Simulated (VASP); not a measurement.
Here is a VASP 6.6.1 calculation.

The input INCAR:

```
SYSTEM = Pb
PREC = Accurate
ENCUT = 600
EDIFF = 1E-7
ISMEAR = 0
SIGMA = 0.1
LREAL = .False.
LASPH = .True.
NELM = 100
ALGO = Fast
ISIF = 3
LWAVE = .False.
LCHARG = .False.
GGA = PE
IBRION = 2
NSW = 90
EDIFFG = -0.0325
```

The input KPOINTS:

```
regular mesh
0
Gamma
  6 6 6
  0 0 0
```

The input POSCAR:

```
Pb
1.0
   -2.4126393848      2.4126393848      4.9312440577
    2.4126393848     -2.4126393848      4.9312440577
    2.4126393848      2.4126393848     -4.9312440577
Pb
3
Direct
    0.7500000000      0.2500000000      0.5000000000
    0.2500000000      0.7500000000      0.5000000000
    0.5000000000      0.5000000000      0.0000000000
```

Potentials or basis: VASP PAW PBE potentials, release 64 (Pb_d).

Run with:

```sh
$ cat potpaw_PBE.64/Pb_d/POTCAR > POTCAR
$ mpirun -np 1 vasp_std > vasp.out
```

Task: What does it give for the band gap on the k mesh?

Result: Zero (bands 21 and 22 overlap by 1.20 eV).

Task: Estimate the relaxed cell.

Result: a = 5.695 Å, b = 5.695 Å, c = 5.695 Å, α = 128.33°, β = 128.33°, γ = 76.10°.

Task: What does it give for the space group after relaxing (to 0.1 Å)?

Result: I4/mmm (No. 139).

Task: Estimate the relaxed volume.

Result: 36.83 Å³/atom.

Final structure:
```yaml
crystal:
  lattice:
    - [-2.48172, 2.48172, 4.48451]
    - [2.48172, -2.48172, 4.48451]
    - [2.48172, 2.48172, -4.48451]
  atoms:
    - { symbol: Pb, position: [0.75000, 0.25000, 0.50000] }
    - { symbol: Pb, position: [0.25000, 0.75000, 0.50000] }
    - { symbol: Pb, position: [0.50000, 0.50000, 0.00000] }
```

Caveat: the cell differs from its parent crystal (atoms taken out); spin-orbit coupling is left out, which moves the levels of the heavy elements.

Timing: the PBE cell relaxation behind this (3 atoms in its input) took 12 min of wall time on one MPI rank of Intel Xeon Platinum 8259CL (Skylake/Cascade Lake). The host was shared with other jobs, which can slow a run.
